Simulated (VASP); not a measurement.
# HfC (Fm-3m) in VASP: a series of runs

The runs below take HfC through single point, with PBEsol+D3(BJ), BLYP.

Everything below comes from runs of VASP 6.6.1. Logs are shortened: lines on timing, memory, paths and dates and some standing lists are left out, and cuts for length are marked.

## 1. The cell of the first run

The structure is cubic, space group Fm-3m (No. 225). The conventional cell has a = 4.636 Å, b = 4.636 Å, c = 4.636 Å, α = 90.00°, β = 90.00°, γ = 90.00°. Hf (site symmetry m-3m) has 6 C at 2.32 Å within 3.1 Å. Within 3.1 Å of C (site symmetry m-3m) lie 6 Hf at 2.32 Å.

## 2. Single point, PBEsol+D3(BJ) (12.46 Å³/atom)

Contents of INCAR:

```
SYSTEM = HfC
PREC = Accurate
ENCUT = 600
EDIFF = 1E-6
ISMEAR = 0
SIGMA = 0.05
LREAL = .False.
LASPH = .True.
NELM = 120
ALGO = Normal
ISIF = 2
LWAVE = .False.
LCHARG = .False.
GGA = PS
IVDW = 12
NBANDS = 14
GGA_COMPAT = .False.
```

Contents of KPOINTS:

```
regular mesh
0
Gamma
  8 8 8
  0 0 0
```

Contents of POSCAR:

```
HfC
1.0
    0.0000000000      2.3180590729      2.3180590729
    2.3180590729      0.0000000000      2.3180590729
    2.3180590729      2.3180590729      0.0000000000
Hf C
1 1
Direct
    0.5000000000      0.5000000000      0.5000000000
    0.0000000000      0.0000000000      0.0000000000
```

Potentials or basis: VASP PAW PBE potentials, release 64 (Hf_pv, C).

The run is started by

```bash
cat potpaw_PBE.64/Hf_pv/POTCAR potpaw_PBE.64/C/POTCAR > POTCAR
mpirun -np 1 vasp_std > vasp.out
```

OUTCAR:

```text
SYSTEM = HfC
   PREC = Accurate
   ENCUT = 600
   EDIFF = 1E-6
   ISMEAR = 0
   LREAL = .False.
   LASPH = .True.
   NELM = 120
   ISIF = 2
   GGA = PS
   IVDW = 12
 IVDW          = 12

 ion  position               nearest neighbor table
   1  0.500  0.500  0.500-   2 2.32   2 2.32   2 2.32   2 2.32   2 2.32   2 2.32
   2  0.000  0.000  0.000-   1 2.32   1 2.32   1 2.32   1 2.32   1 2.32   1 2.32

  LATTYP: Found a face centered cubic cell.
 ALAT       =     4.6361181458

  Lattice vectors:

 A1 = (   0.0000000000,   2.3180590729,   2.3180590729)
 A2 = (   2.3180590729,   0.0000000000,   2.3180590729)
 A3 = (   2.3180590729,   2.3180590729,   0.0000000000)

Analysis of symmetry for initial positions (statically):
=====================================================================
 Subroutine PRICEL returns:
 Original cell was already a primitive cell.

 Routine SETGRP: Setting up the symmetry group for a
 face centered cubic supercell.

 Subroutine GETGRP returns: Found 48 space group operations
 (whereof 48 operations were pure point group operations)
 out of a pool of 48 trial point group operations.

The static configuration has the point symmetry O_h .

Analysis of symmetry for dynamics (positions and initial velocities):
=====================================================================
 Subroutine PRICEL returns:
 Original cell was already a primitive cell.

 Routine SETGRP: Setting up the symmetry group for a
 face centered cubic supercell.

 Subroutine GETGRP returns: Found 48 space group operations
 (whereof 48 operations were pure point group operations)
 out of a pool of 48 trial point group operations.

The dynamic configuration has the point symmetry O_h .

 Subroutine INISYM returns: Found 48 space group operations
 (whereof 48 operations are pure point group operations),
 and found     1 'primitive' translations

----------------------------------------------------------------------------------------

                                     Primitive cell

  volume of cell :      24.9117

  direct lattice vectors                    reciprocal lattice vectors
     0.000000000  2.318059073  2.318059073    -0.215697695  0.215697695  0.215697695
     2.318059073  0.000000000  2.318059073     0.215697695 -0.215697695  0.215697695
     2.318059073  2.318059073  0.000000000     0.215697695  0.215697695 -0.215697695

  length of vectors
     3.278230579  3.278230579  3.278230579     0.373599368  0.373599368  0.373599368

  position of ions in fractional coordinates (direct lattice)
     0.500000000  0.500000000  0.500000000
     0.000000000  0.000000000  0.000000000

  ion indices of the primitive-cell ions
   primitive index   ion index
                 1           1
                 2           2

----------------------------------------------------------------------------------------

 KPOINTS: regular mesh

Automatic generation of k-mesh.
 Grid dimensions read from file:
 generate k-points for:    8    8    8

 Generating k-lattice:

  Cartesian coordinates                     Fractional coordinates (reciprocal lattice)
    -0.026962212  0.026962212  0.026962212     0.125000000  0.000000000  0.000000000
     0.026962212 -0.026962212  0.026962212     0.000000000  0.125000000  0.000000000
     0.026962212  0.026962212 -0.026962212     0.000000000  0.000000000  0.125000000

  Length of vectors
     0.046699921  0.046699921  0.046699921

  Shift w.r.t. Gamma in fractional coordinates (k-lattice)
     0.000000000  0.000000000  0.000000000

 Subroutine IBZKPT returns following result:
 ===========================================

 Found     29 irreducible k-points:

 Following reciprocal coordinates:
            Coordinates               Weight
  0.000000  0.000000  0.000000      1.000000
  0.125000  0.000000  0.000000      8.000000
  0.250000  0.000000  0.000000      8.000000
  0.375000  0.000000  0.000000      8.000000
  0.500000  0.000000  0.000000      4.000000
  0.125000  0.125000  0.000000      6.000000
[... 16 lines left out ...]
  0.500000  0.250000  0.125000     48.000000
 -0.375000  0.250000  0.125000     24.000000
 [... further k-points ...]
   k-points           NKPTS =     29   k-points in BZ     NKDIM =     29   number of bands    NBANDS=     14
   number of dos      NEDOS =    301   number of ions     NIONS =      2
   total plane-waves  NPLWV =  21952
   dimension x,y,z NGX =    28 NGY =   28 NGZ =   28
   dimension x,y,z NGXF=    56 NGYF=   56 NGZF=   56
   ions per type =               1   1
   NGX,Y,Z   is equivalent  to a cutoff of  14.20, 14.20, 14.20 a.u.
   NGXF,Y,Z  is equivalent  to a cutoff of  28.40, 28.40, 28.40 a.u.
 SYSTEM =  HfC
   PREC   = accura    normal or accurate (medium, high low for compatibility)
   ISTART =      0    job   : 0-new  1-cont  2-samecut
   ICHARG =      2    charge: 1-file 2-atom 10-const
   ISPIN  =      1    spin polarized calculation?
   LNONCOLLINEAR =      F non collinear calculations
   LSORBIT =      F    spin-orbit coupling
   LASPH  =      T    aspherical Exc in radial PAW
   ENCUT  =  600.0 eV  44.10 Ry    6.64 a.u.   6.55  6.55  6.55*2*pi/ulx,y,z
   NELM   =    120;   NELMIN=  2; NELMDL= -5     # of ELM steps
   EDIFF  = 0.1E-05   stopping-criterion for ELM
   LREAL  =      F    real-space projection
   EDIFFG = 0.1E-04   stopping-criterion for IOM
   NSW    =      0    number of steps for IOM
   IBRION =     -1    ionic relax: 0-MD 1-quasi-New 2-CG
   NFREE  =      0    steps in history (QN), initial steepest desc. (CG)
   ISIF   =      2    stress and relaxation
   ISYM   =      2    0-nonsym 1-usesym 2-fastsym
   POTIM  = 0.5000    time-step for ionic-motion
   TEBEG  =    0.0;   TEEND  =   0.0 temperature during run
   PSTRESS=    0.0 pullay stress
   NELECT =      14.0000    total number of electrons
   NUPDOWN=      -1.0000    fix difference up-down
   EMIN   =  10.00;   EMAX   =-10.00  energy-range for DOS
   EFERMI =   0.00;   METHOD = LEGACY
   ISMEAR =     0;   SIGMA  =   0.05  broadening in eV -4-tet -1-fermi 0-gaus
   EFERMI_NEDOS =   21; number of points for ismear=-14 and -15
   IALGO  =     38    algorithm
   IMIX   =      4    mixing-type and parameters
     AMIX     =   0.40;   BMIX     =  1.00
     AMIX_MAG =   1.60;   BMIX_MAG =  1.00
  volume/ion in A,a.u.               =      12.46        84.06
  Fermi-wavevector in a.u.,A,eV,Ry     =   1.350982  2.552986 24.832719  1.825153
  Thomas-Fermi vector in A             =   2.478442
   LORBIT       =      0    0 simple, 1 ext, 2 COOP (PROOUT), +10 PAW based schemes
   GGA     = PS    functional components
   LHFCALC =     F    Hartree Fock is set to
   AEXX    =    0.0000 exact exchange contribution
   IVDW    =    12    specifies the selected vdW correction
   LEPSILON=     F    determine dielectric tensor
   LRPA    =     F    only Hartree local field effects (RPA)
 non-spin polarized calculation
 Gauss-broadening in eV      SIGMA  =   0.05
  energy-cutoff  :      600.00
  volume of cell :       24.91
 maximum number of plane-waves:       869
 NGX is ok and might be reduce to    28

 number of electron      14.0000000 magnetization

 Free energy of the ion-electron system (eV)
  ---------------------------------------------------
  ext. energy  EPLUGINS =         0.00000000
  ---------------------------------------------------
  free energy    TOTEN  =       -22.18461048 eV

  energy without entropy =      -22.18387216  energy(sigma->0) =      -22.18424132

 E-fermi :   5.8217     XC(G=0): -12.4643

 val. band max:        5.8084280551   @ k =   0.5000   0.5000   0.0000
 cond. band min:       5.8544637292   @ k =   0.1250   0.1250   0.0000
 fundamental gap:      0.0460356741
 Fermi energy:         5.8216842478

 k-point     1 :       0.0000    0.0000    0.0000
  band No.  band energies     occupation
      1     -23.5837      2.00000
      2     -23.5837      2.00000
      3     -23.5837      2.00000
      4      -6.4575      2.00000
      5       6.9103      0.00000
      6       6.9103      0.00000
      7       6.9103      0.00000
      8       7.2213      0.00000
      9       7.2213      0.00000
     10       7.2213      0.00000
     11       9.2658      0.00000
     12       9.2658      0.00000
     13      12.8130      0.00000
     14      16.8451      0.00000

 k-point     2 :       0.1250    0.0000    0.0000
  band No.  band energies     occupation
      1     -23.6940      2.00000
      2     -23.5943      2.00000
      3     -23.5943      2.00000
      4      -6.0623      2.00000
      5       5.0609      2.00000
      6       5.5632      2.00000
      7       5.5632      2.00000
      8       7.7922      0.00000
      9       7.7922      0.00000
     10       8.1776      0.00000
     11      10.8605      0.00000
     12      10.8605      0.00000
     13      13.6254      0.00000
     14      17.9171      0.00000

 k-point     3 :       0.2500    0.0000    0.0000
  band No.  band energies     occupation
      1     -23.9502      2.00000
      2     -23.6198      2.00000
      3     -23.6198      2.00000
      4      -4.9991      2.00000
      5       2.8230      2.00000
      6       4.1073      2.00000
      7       4.1073      2.00000
      8       8.8656      0.00000
      9       8.9045      0.00000
     10       8.9045      0.00000
     11      13.4874      0.00000
     12      13.4874      0.00000
     13      14.9737      0.00000
     14      19.6744      0.00000
[... 324 lines left out ...]
 k-point    23 :       0.5000    0.2500    0.1250
  band No.  band energies     occupation
      1     -24.1298      2.00000
      2     -23.8213      2.00000
      3     -23.6954      2.00000
      4      -3.6172      2.00000
      5       1.1969      2.00000
      6       3.2553      2.00000
      7       3.6046      2.00000
      8       8.4840      0.00000
      9      11.3236      0.00000
     10      11.6121      0.00000
     11      13.2758      0.00000
     12      15.2781      0.00000
     13      17.6680      0.00000
     14      18.9586      0.00000

 k-point    24 :      -0.3750    0.2500    0.1250
  band No.  band energies     occupation
      1     -24.1854      2.00000
      2     -23.8399      2.00000
      3     -23.7169      2.00000
      4      -3.2256      2.00000
      5       0.8401      2.00000
      6       3.0960      2.00000
      7       3.3743      2.00000
      8       9.7768      0.00000
      9      10.0891      0.00000
     10      11.9506      0.00000
     11      14.8523      0.00000
     12      15.4983      0.00000
     13      16.9557      0.00000
     14      19.2149      0.00000

 [... further k-points ...]

------------------------ aborting loop because EDIFF is reached ----------------------------------------

 Edisp (eV)   -0.73592

 E8    (eV) :    -0.5207

  FORCE on cell =-STRESS in cart. coord.  units (eV):
  Direction    XX          YY          ZZ          XY          YZ          ZX
  --------------------------------------------------------------------------------------
  -------------------------------------------------------------------------------------
  Total      -1.51650    -1.51650    -1.51650     0.00000    -0.00000     0.00000
  in kB     -97.53238   -97.53238   -97.53238     0.00000    -0.00000     0.00000
  external pressure =      -97.53 kB  Pullay stress =        0.00 kB

 VOLUME and BASIS-vectors are now :
 -----------------------------------------------------------------------------
  energy-cutoff  :      600.00
  volume of cell :       24.91
      direct lattice vectors                 reciprocal lattice vectors
     0.000000000  2.318059073  2.318059073    -0.215697695  0.215697695  0.215697695
     2.318059073  0.000000000  2.318059073     0.215697695 -0.215697695  0.215697695
     2.318059073  2.318059073  0.000000000     0.215697695  0.215697695 -0.215697695

 POSITION                                       TOTAL-FORCE (eV/Angst)
 -----------------------------------------------------------------------------------
      2.31806      2.31806      2.31806        -0.000000      0.000000     -0.000000
      0.00000      0.00000      0.00000         0.000000      0.000000      0.000000
 -----------------------------------------------------------------------------------
    total drift:                                0.000000      0.000000      0.000000

  FREE ENERGIE OF THE ION-ELECTRON SYSTEM (eV)
  ---------------------------------------------------
  free  energy   TOTEN  =       -22.9205343255 eV

  energy  without entropy=      -22.9197960085  energy(sigma->0) =      -22.92016517
```

Wall time 13 s (1 thread of Intel Xeon 8481C, shared host); peak memory 0.17 GiB.

What came out:

| Property | Result |
| --- | --- |
| Free energy | -22.9205 eV |
| Pressure | -9.8 GPa |
| Band gap on the k mesh | zero (bands 7 and 8 overlap by 1.45 eV) |
| Dispersion energy per atom | -0.368 eV |

Levels at points of the mesh, in eV from the Fermi level:
```
           k point  band 3  band 4  band 5  band 6  band 7  band 8  band 9  band 10  band 11  band 12
(0.00, 0.00, 0.00)  -29.41  -12.28    1.09    1.09    1.09    1.40    1.40     1.40     3.44     3.44
(0.50, 0.00, 0.00)  -29.48   -8.42   -6.16   -2.96   -2.96    5.40    5.40     5.87     6.61    11.59
(0.50, 0.50, 0.00)  -29.65  -10.34   -2.52   -1.81   -0.01   -0.01    5.40     6.84     6.84     8.51
```

Caveat: the cell stands under tension; the PAW data sets were made with another functional, which shifts forces and pressure a little; spin-orbit coupling is left out, which moves the levels of the heavy elements.

(Part 1 of 2 ends here.)

The gap in the log of VASP goes by the Fermi energy; the results here count the filled bands.